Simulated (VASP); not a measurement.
MnRh, 2 atoms in the cell. It takes space group Pm-3m (No. 221, cubic). Conventional cell: a = 3.044 Å, b = 3.044 Å, c = 3.044 Å, α = 90.00°, β = 90.00°, γ = 90.00°. Within 3.5 Å of Mn (site symmetry m-3m) lie 8 Rh at 2.64 Å and 6 Mn at 3.04 Å. Within 3.5 Å of Rh (site symmetry m-3m) lie 8 Mn at 2.64 Å and 6 Rh at 3.04 Å. 

```yaml
Program: VASP 6.6.1
Task: single point
Functional: PBEsol
Potentials_or_basis: VASP PAW PBE potentials, release 64 (Mn_pv, Rh_pv)
Cutoff: 500 eV
k_mesh: 9 × 9 × 9
Occupations: fermi-dirac, width 0.05 eV
Spin: collinear spin
Starting_moments: "[3.23, -0.09] μB"
Fixed_moment: 2.9 μB
Dipole_correction: no
Further_INCAR_settings: ALGO = Normal; EDIFF = 1e-06; NBANDS = 25
```

Potentials or basis: VASP PAW PBE potentials, release 64 (Mn_pv, Rh_pv).

The run is started by

```console
$ cat potpaw_PBE.64/Mn_pv/POTCAR potpaw_PBE.64/Rh_pv/POTCAR > POTCAR
$ mpirun -np 1 vasp_std > vasp.out
```

Hardware: 1 thread of Intel Xeon 8481C, on a shared host.

Estimate the wall time of this run.

It took 22 s on 1 thread of Intel Xeon 8481C, on a shared host, peak memory 0.17 GiB. Counts: scf iterations 15, k points 35.
